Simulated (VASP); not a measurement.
# Al8H in VASP: further runs

Runs on Al8H. Level: PBE. Tasks: single point.

Program: VASP 6.6.1. These are calculated values, not measurements. Logs are shortened: lines on timing, memory, paths and dates and some standing lists are left out, and cuts for length are marked.

## (1) The cell of the first run

The cell holds a slab with vacuum, 18 atoms: a = 5.714 Å, b = 8.080 Å, c = 22.243 Å, α = 90.00°, β = 90.00°, γ = 90.00°.

## (2) Single point, PBE

INCAR

```
SYSTEM = Al8H
PREC = Accurate
ENCUT = 520
EDIFF = 1E-7
ISMEAR = 0
SIGMA = 0.1
LREAL = Auto
LASPH = .True.
NELM = 80
ALGO = Normal
ISIF = 2
LWAVE = .False.
LCHARG = .False.
LDIPOL = .True.
IDIPOL = 3
DIPOL = 0.5 0.5 0.295
GGA = PE
NBANDS = 40
```

KPOINTS

```
regular mesh
0
Gamma
  5 4 1
  0 0 0
```

POSCAR

```
Al8H
1.0
    5.7135165837      0.0000000000      0.0000000000
    0.0000000000      8.0801326415      0.0000000000
    0.0000000000      0.0000000000     22.2432786975
Al H
16 2
Direct
    0.2500000000      0.2500000000      0.1798296040
    0.2500000000      0.7500000000      0.1798296040
    0.7500000000      0.2500000000      0.1798296040
    0.7500000000      0.7500000000      0.1798296040
    0.0000000000      0.0000000000      0.2440458181
    0.0000000000      0.5000000000      0.2440458181
    0.5000000000      0.0000000000      0.2440458181
    0.5000000000      0.5000000000      0.2440458181
    0.2500000000      0.2500000000      0.3102598702
    0.2500000000      0.7500000000      0.3102598702
    0.7500000000      0.2500000000      0.3102598702
    0.7500000000      0.7500000000      0.3102598702
    0.0000000000      0.0000000000      0.3705963860
    0.0000000000      0.5000000000      0.3705963860
    0.5000000000      0.0000000000      0.3705963860
    0.5000000000      0.5000000000      0.3705963860
    0.7500000000     -0.0464101292      0.4483726897
    0.7500000000      0.0464101292      0.4483726897
```

Potentials or basis: VASP PAW PBE potentials, release 64 (Al, H).

Run with:

```sh
$ cat potpaw_PBE.64/Al/POTCAR potpaw_PBE.64/H/POTCAR > POTCAR
$ mpirun -np 1 vasp_std > vasp.out
```

OUTCAR:

```text
SYSTEM = Al8H
   PREC = Accurate
   ENCUT = 520
   EDIFF = 1E-7
   ISMEAR = 0
   LREAL = Auto
   LASPH = .True.
   NELM = 80
   ISIF = 2
   GGA = PE

 ion  position               nearest neighbor table
   1  0.250  0.250  0.180-   3 2.86   3 2.86   6 2.86   7 2.86   8 2.86   5 2.86   9 2.90
   2  0.250  0.750  0.180-   4 2.86   4 2.86   6 2.86   7 2.86   8 2.86   5 2.86  10 2.90
   3  0.750  0.250  0.180-   1 2.86   1 2.86   6 2.86   7 2.86   8 2.86   5 2.86  11 2.90
   4  0.750  0.750  0.180-   2 2.86   2 2.86   6 2.86   7 2.86   8 2.86   5 2.86  12 2.90
   5  0.000  0.000  0.244-  13 2.81   7 2.86   7 2.86   4 2.86   1 2.86   2 2.86   3 2.86  11 2.88
                            12 2.88   9 2.88  10 2.88
   6  0.000  0.500  0.244-  14 2.81   8 2.86   8 2.86   4 2.86   1 2.86   2 2.86   3 2.86  11 2.88
                            12 2.88   9 2.88  10 2.88
   7  0.500  0.000  0.244-  15 2.81   5 2.86   5 2.86   4 2.86   1 2.86   2 2.86   3 2.86  11 2.88
                            12 2.88   9 2.88  10 2.88
   8  0.500  0.500  0.244-  16 2.81   6 2.86   6 2.86   4 2.86   1 2.86   2 2.86   3 2.86  11 2.88
                            12 2.88   9 2.88  10 2.88
   9  0.250  0.250  0.310-  13 2.81  14 2.81  15 2.81  16 2.81  11 2.86  11 2.86   7 2.88   8 2.88
                             5 2.88   6 2.88   1 2.90
  10  0.250  0.750  0.310-  13 2.81  14 2.81  15 2.81  16 2.81  12 2.86  12 2.86   7 2.88   8 2.88
                             5 2.88   6 2.88   2 2.90
  11  0.750  0.250  0.310-  13 2.81  14 2.81  15 2.81  16 2.81   9 2.86   9 2.86   7 2.88   8 2.88
                             5 2.88   6 2.88   3 2.90
  12  0.750  0.750  0.310-  13 2.81  14 2.81  15 2.81  16 2.81  10 2.86  10 2.86   7 2.88   8 2.88
                             5 2.88   6 2.88   4 2.90
  13  0.000  0.000  0.371-   9 2.81  10 2.81  11 2.81  12 2.81   5 2.81  15 2.86  15 2.86
  14  0.000  0.500  0.371-   9 2.81  10 2.81  11 2.81  12 2.81   6 2.81  16 2.86  16 2.86
  15  0.500  0.000  0.371-   9 2.81  10 2.81  11 2.81  12 2.81   7 2.81  13 2.86  13 2.86
  16  0.500  0.500  0.371-   9 2.81  10 2.81  11 2.81  12 2.81   8 2.81  14 2.86  14 2.86
  17  0.750  0.954  0.448-  18 0.75
  18  0.750  0.046  0.448-  17 0.75

  LATTYP: Found a simple orthorhombic cell.
 ALAT       =     5.7135165837
 B/A-ratio  =     1.4142135624
 C/A-ratio  =     3.8930977747

  Lattice vectors:

 A1 = (   5.7135165837,   0.0000000000,   0.0000000000)
 A2 = (   0.0000000000,   8.0801326415,   0.0000000000)
 A3 = (   0.0000000000,   0.0000000000,  22.2432786975)

Analysis of symmetry for initial positions (statically):
=====================================================================
 Subroutine PRICEL returns:
 Original cell was already a primitive cell.

 Routine SETGRP: Setting up the symmetry group for a
 simple orthorhombic supercell.

 Subroutine GETGRP returns: Found  4 space group operations
 (whereof  2 operations were pure point group operations)
 out of a pool of  8 trial point group operations.

The static configuration has the point symmetry C_1h.
 The point group associated with its full space group is C_2v.

Analysis of symmetry for dynamics (positions and initial velocities):
=====================================================================
 Subroutine PRICEL returns:
 Original cell was already a primitive cell.

 Routine SETGRP: Setting up the symmetry group for a
 simple orthorhombic supercell.

 Subroutine GETGRP returns: Found  4 space group operations
 (whereof  2 operations were pure point group operations)
 out of a pool of  8 trial point group operations.

The dynamic configuration has the point symmetry C_1h.
 The point group associated with its full space group is C_2v.

 Subroutine INISYM returns: Found  4 space group operations
 (whereof  2 operations are pure point group operations),
 and found     1 'primitive' translations

----------------------------------------------------------------------------------------

                                     Primitive cell

  volume of cell :    1026.8826

  direct lattice vectors                    reciprocal lattice vectors
     5.713516584  0.000000000  0.000000000     0.175023558  0.000000000  0.000000000
     0.000000000  8.080132642  0.000000000     0.000000000  0.123760345  0.000000000
     0.000000000  0.000000000 22.243278697     0.000000000  0.000000000  0.044957401

  length of vectors
     5.713516584  8.080132642 22.243278697     0.175023558  0.123760345  0.044957401

  position of ions in fractional coordinates (direct lattice)
     0.250000000  0.250000000  0.179829604
     0.250000000  0.750000000  0.179829604
     0.750000000  0.250000000  0.179829604
[... 51 lines left out ...]

  Length of vectors
     0.035004712  0.030940086  0.044957401

  Shift w.r.t. Gamma in fractional coordinates (k-lattice)
     0.000000000  0.000000000  0.000000000

 Subroutine IBZKPT returns following result:
 ===========================================

 Found      9 irreducible k-points:

 Following reciprocal coordinates:
            Coordinates               Weight
  0.000000  0.000000  0.000000      1.000000
  0.200000  0.000000  0.000000      2.000000
  0.400000  0.000000  0.000000      2.000000
  0.000000  0.250000  0.000000      2.000000
  0.200000  0.250000  0.000000      4.000000
  0.400000  0.250000  0.000000      4.000000
  0.000000  0.500000  0.000000      1.000000
  0.200000  0.500000  0.000000      2.000000
  0.400000  0.500000  0.000000      2.000000
   k-points           NKPTS =      9   k-points in BZ     NKDIM =      9   number of bands    NBANDS=     40
   number of dos      NEDOS =    301   number of ions     NIONS =     18
   total plane-waves  NPLWV = 423360
   dimension x,y,z NGX =    42 NGY =   60 NGZ =  168
   dimension x,y,z NGXF=    84 NGYF=  120 NGZF=  336
   ions per type =              16   2
   NGX,Y,Z   is equivalent  to a cutoff of  12.22, 12.34, 12.56 a.u.
   NGXF,Y,Z  is equivalent  to a cutoff of  24.44, 24.69, 25.11 a.u.
 SYSTEM =  Al8H
   PREC   = accura    normal or accurate (medium, high low for compatibility)
   ISTART =      0    job   : 0-new  1-cont  2-samecut
   ICHARG =      2    charge: 1-file 2-atom 10-const
   ISPIN  =      1    spin polarized calculation?
   LNONCOLLINEAR =      F non collinear calculations
   LSORBIT =      F    spin-orbit coupling
   LASPH  =      T    aspherical Exc in radial PAW
   ENCUT  =  520.0 eV  38.22 Ry    6.18 a.u.  10.62 15.02 41.36*2*pi/ulx,y,z
   NELM   =     80;   NELMIN=  2; NELMDL= -5     # of ELM steps
   EDIFF  = 0.1E-06   stopping-criterion for ELM
   LREAL  =      T    real-space projection
   EDIFFG = 0.1E-05   stopping-criterion for IOM
   NSW    =      0    number of steps for IOM
   IBRION =     -1    ionic relax: 0-MD 1-quasi-New 2-CG
   NFREE  =      0    steps in history (QN), initial steepest desc. (CG)
   ISIF   =      2    stress and relaxation
   ISYM   =      2    0-nonsym 1-usesym 2-fastsym
   POTIM  = 0.5000    time-step for ionic-motion
   TEBEG  =    0.0;   TEEND  =   0.0 temperature during run
   PSTRESS=    0.0 pullay stress
   NELECT =      50.0000    total number of electrons
   NUPDOWN=      -1.0000    fix difference up-down
   EMIN   =  10.00;   EMAX   =-10.00  energy-range for DOS
   EFERMI =   0.00;   METHOD = LEGACY
   ISMEAR =     0;   SIGMA  =   0.10  broadening in eV -4-tet -1-fermi 0-gaus
   EFERMI_NEDOS =   21; number of points for ismear=-14 and -15
   IALGO  =     38    algorithm
   IMIX   =      4    mixing-type and parameters
     AMIX     =   0.40;   BMIX     =  1.00
     AMIX_MAG =   1.60;   BMIX_MAG =  1.00
  volume/ion in A,a.u.               =      57.05       384.99
  Fermi-wavevector in a.u.,A,eV,Ry     =   0.597803  1.129683  4.862288  0.357368
  Thomas-Fermi vector in A             =   1.648667
   LORBIT       =      0    0 simple, 1 ext, 2 COOP (PROOUT), +10 PAW based schemes
   GGA     = PE    functional components
   LHFCALC =     F    Hartree Fock is set to
   AEXX    =    0.0000 exact exchange contribution
   IVDW    =     0    specifies the selected vdW correction
   LEPSILON=     F    determine dielectric tensor
   LRPA    =     F    only Hartree local field effects (RPA)
 non-spin polarized calculation
 Gauss-broadening in eV      SIGMA  =   0.10
  energy-cutoff  :      520.00
  volume of cell :     1026.88
 maximum number of plane-waves:     27706
   NGX = 21   NGY = 31   NGZ = 83

 number of electron      50.0000000 magnetization

 dipolmoment           0.000000      0.000000     -0.107512 electrons x Angstroem

 Free energy of the ion-electron system (eV)
  ---------------------------------------------------
  ext. energy  EPLUGINS =         0.00000000
  ---------------------------------------------------
  free energy    TOTEN  =       -60.46552285 eV

  energy without entropy =      -60.42931856  energy(sigma->0) =      -60.44742071

 E-fermi :  -0.7704     XC(G=0):  -3.6309

 val. band max:       -0.7987072319   @ k =   0.0000   0.5000   0.0000
 cond. band min:      -0.7291340035   @ k =   0.2000   0.2500   0.0000
 fundamental gap:      0.0695732285
 Fermi energy:        -0.7703874628

 k-point     1 :       0.0000    0.0000    0.0000
  band No.  band energies     occupation
      1     -11.0405      2.00000
      2     -10.0303      2.00000
      3      -8.7493      2.00000
      4      -8.7257      2.00000
      5      -8.3317      2.00000
      6      -6.5701      2.00000
[... 349 lines left out ...]
     36       1.8062      0.00000
     37       2.0444      0.00000
 [bands above 37 left out]

------------------------ aborting loop because EDIFF is reached ----------------------------------------

 vacuum level on the upper side and lower side of the slab       (xc-potential included)        -0.232         0.189

  FORCE on cell =-STRESS in cart. coord.  units (eV):
  Direction    XX          YY          ZZ          XY          YZ          ZX
  --------------------------------------------------------------------------------------
  -------------------------------------------------------------------------------------
  Total      -10.2515782     -4.1341768      2.4764044      0.0000000      0.0000000      0.0000000
  in kB      -15.9948630     -6.4502841      3.8637709      0.0000000      0.0000000      0.0000000
  external PRESSURE =      -6.1937921 kB  Pullay stress =       0.0000000 kB

 VOLUME and BASIS-vectors are now :
 -----------------------------------------------------------------------------
  energy-cutoff  :      520.00
  volume of cell :     1026.88
      direct lattice vectors                 reciprocal lattice vectors
     5.713516584  0.000000000  0.000000000     0.175023558  0.000000000  0.000000000
     0.000000000  8.080132642  0.000000000     0.000000000  0.123760345  0.000000000
     0.000000000  0.000000000 22.243278697     0.000000000  0.000000000  0.044957401

 POSITION                                       TOTAL-FORCE (eV/Angst)
 -----------------------------------------------------------------------------------
      1.42838      2.02003      4.00000         0.000000      0.037167      0.116170
      1.42838      6.06010      4.00000         0.000000     -0.037167      0.116170
      4.28514      2.02003      4.00000         0.000000     -0.028788      0.201273
      4.28514      6.06010      4.00000         0.000000      0.028788      0.201273
      0.00000      0.00000      5.42838         0.149353      0.000000     -0.262194
      0.00000      4.04007      5.42838         0.078113      0.000000     -0.188041
[... 10 lines left out ...]
      4.28514      7.70513      9.97328         0.000000     -0.427606      0.780994
      4.28514      0.37500      9.97328         0.000000      0.427606      0.780994
 -----------------------------------------------------------------------------------
    total drift:                               -0.000000     -0.000000     -0.013940

  FREE ENERGIE OF THE ION-ELECTRON SYSTEM (eV)
  ---------------------------------------------------
  free  energy   TOTEN  =       -60.4655228512 eV

  energy  without entropy=      -60.4293185597  energy(sigma->0) =      -60.44742071

 vacuum level on the upper side and lower side of the slab         2.936         3.360
```

Wall time 6.1 min (1 thread of AMD EPYC 9R45 (Zen 5), shared host); peak memory 0.87 GiB.

Results:

```yaml
Free_energy: -60.4655 eV
Largest_force: 0.951 eV/Å
Band_gap_on_the_k_mesh: zero (bands 25 and 26 overlap by 0.65 eV)
```

Forces in eV/Å, atoms in the order of the input:
```
Al   0.000  0.037  0.116
Al   0.000 -0.037  0.116
Al   0.000 -0.029  0.201
Al   0.000  0.029  0.201
Al   0.149  0.000 -0.262
Al   0.078  0.000 -0.188
Al  -0.149  0.000 -0.262
Al  -0.078  0.000 -0.188
Al   0.000 -0.029 -0.135
Al   0.000  0.029 -0.135
Al   0.000 -0.166  0.143
Al   0.000  0.166  0.143
Al   0.672  0.000 -0.673
Al   0.021  0.000  0.018
Al  -0.672  0.000 -0.673
Al  -0.021  0.000  0.018
H    0.000 -0.428  0.781
H    0.000  0.428  0.781
```

## (3) Single point, PBE

INCAR

```
ALGO = Normal
DIPOL = 0.5 0.5 0.300
EDIFF = 1E-6
ENCUT = 520
GGA = PE
IDIPOL = 3
ISIF = 2
ISMEAR = 0
LASPH = T
LCHARG = F
LDIPOL = T
LREAL = Auto
LWAVE = F
NBANDS = 40
NELM = 100
PREC = Accurate
SIGMA = 0.1
```

KPOINTS

```
k-points
0
Gamma
  5 4 1
```

POSCAR, as its differences from that of step 2:

```diff
@@ -24,3 +24,3 @@
     0.5000000000      0.5000000000      0.3705963860
-    0.7500000000     -0.0464101292      0.4483726897
-    0.7500000000      0.0464101292      0.4483726897
+    0.7500000000     -0.0464101292      0.4874856286
+    0.7500000000      0.0464101292      0.4874856286
```

Potentials or basis: VASP PAW PBE potentials, release 64 (Al, H).

Run with:

```sh
$ cat potpaw_PBE.64/Al/POTCAR potpaw_PBE.64/H/POTCAR > POTCAR
$ mpirun -np 1 vasp_std > vasp.out
```

It took 6.7 min on 1 thread of AMD EPYC 9R45 (Zen 5), shared host; peak memory 0.86 GiB.

The run converged. Its results:

| Quantity | Value |
| --- | --- |
| Free energy | -61.2947 eV |
| Largest force | 0.215 eV/Å |
| Band gap on the k mesh | zero (bands 25 and 26 overlap by 0.49 eV) |

Forces in eV/Å, atoms in the order of the input:
```
Al   0.000  0.017  0.183
Al   0.000 -0.017  0.183
Al   0.000 -0.001  0.210
Al   0.000  0.001  0.210
Al   0.022  0.000 -0.209
Al   0.017  0.000 -0.206
Al  -0.022  0.000 -0.209
Al  -0.017  0.000 -0.206
Al   0.000 -0.011 -0.044
Al   0.000  0.011 -0.044
Al   0.000 -0.033  0.019
Al   0.000  0.033  0.019
Al   0.099  0.000 -0.174
Al   0.007  0.000  0.006
Al  -0.099  0.000 -0.174
Al  -0.007  0.000  0.006
H    0.000 -0.003  0.215
H    0.000  0.003  0.215
```

Levels at points of the mesh, in eV from the Fermi level:
```
           k point  band 22  band 23  band 24  band 25  band 26  band 27  band 28  band 29
(0.00, 0.00, 0.00)    -1.38    -0.82    -0.76    -0.54    -0.16    -0.14     0.21     1.17
(0.00, 0.50, 0.00)    -0.94    -0.94    -0.87    -0.87     0.20     0.24     0.25     0.25
```

## (4) Single point, PBE

INCAR

```
SYSTEM = Al8H
  PREC = Accurate
  ENCUT = 520
  EDIFF = 1E-6
  ISMEAR = 0
  SIGMA = 0.1
  LREAL = Auto
  LASPH = .True.
  NELM = 80
  ALGO = Normal
  ISIF = 2
  LWAVE = .False.
  LCHARG = .False.
  LDIPOL = .True.
  IDIPOL = 3
  DIPOL = 0.5 0.5 0.305
  GGA = PE
  NBANDS = 40
```

KPOINTS

```
regular mesh
0
Gamma
  5 4 1
  0 0 0
```

POSCAR, as its differences from that of step 3:

```diff
@@ -24,3 +24,3 @@
     0.5000000000      0.5000000000      0.3705963860
-    0.7500000000     -0.0464101292      0.4874856286
-    0.7500000000      0.0464101292      0.4874856286
+    0.7500000000     -0.0464101292      0.5324430296
+    0.7500000000      0.0464101292      0.5324430296
```

Run with:

```sh
$ cat potpaw_PBE.64/Al/POTCAR potpaw_PBE.64/H/POTCAR > POTCAR
$ mpirun -np 1 vasp_std > vasp.out
```

Wall time 6.7 min (1 thread of AMD EPYC 9R45 (Zen 5), shared host); peak memory 0.86 GiB.

The run converged. Its results:

| Property | Result |
| --- | --- |
| Free energy | -61.4628 eV |
| Largest force | 0.215 eV/Å |
| Band gap on the k mesh | zero (bands 25 and 26 overlap by 0.49 eV) |

Forces on the atoms (eV/Å):
```
Al   0.000  0.002  0.212
Al   0.000 -0.002  0.212
Al   0.000  0.000  0.215
Al   0.000  0.000  0.215
Al   0.002  0.000 -0.207
Al   0.002  0.000 -0.208
Al  -0.002  0.000 -0.207
Al  -0.002  0.000 -0.208
Al   0.000 -0.002 -0.018
Al   0.000  0.002 -0.018
Al   0.000 -0.004 -0.012
Al   0.000  0.004 -0.012
Al   0.005  0.000 -0.006
Al   0.001  0.000  0.006
Al  -0.005  0.000 -0.006
Al  -0.001  0.000  0.006
H    0.000  0.000  0.017
H    0.000  0.000  0.017
```

Levels at points of the mesh, in eV from the Fermi level:
```
           k point  band 22  band 23  band 24  band 25  band 26  band 27  band 28  band 29
(0.00, 0.00, 0.00)    -1.45    -0.83    -0.76    -0.55    -0.15    -0.14     0.21     1.22
(0.00, 0.50, 0.00)    -0.95    -0.95    -0.88    -0.88     0.23     0.23     0.25     0.25
```

## (5) Summary

| cell | gap on the mesh (eV) | largest force (eV/Å) |
| --- | --- | --- |
| as given, atomic positions A | none | 0.95 |
| as given, atomic positions B | none | 0.21 |
| as given, atomic positions C | none | 0.22 |

Alike in all rows: task single point; level PBE; potentials or basis VASP PAW PBE potentials, release 64 (Al, H); no spin polarisation; k mesh 5 × 4 × 1; cutoff (eV) 520; smearing gaussian 0.1 eV.

Total energies depend on the potentials used, so only differences within one code and one set of settings carry meaning.

The gap in the log of VASP goes by the Fermi energy; the results here count the filled bands.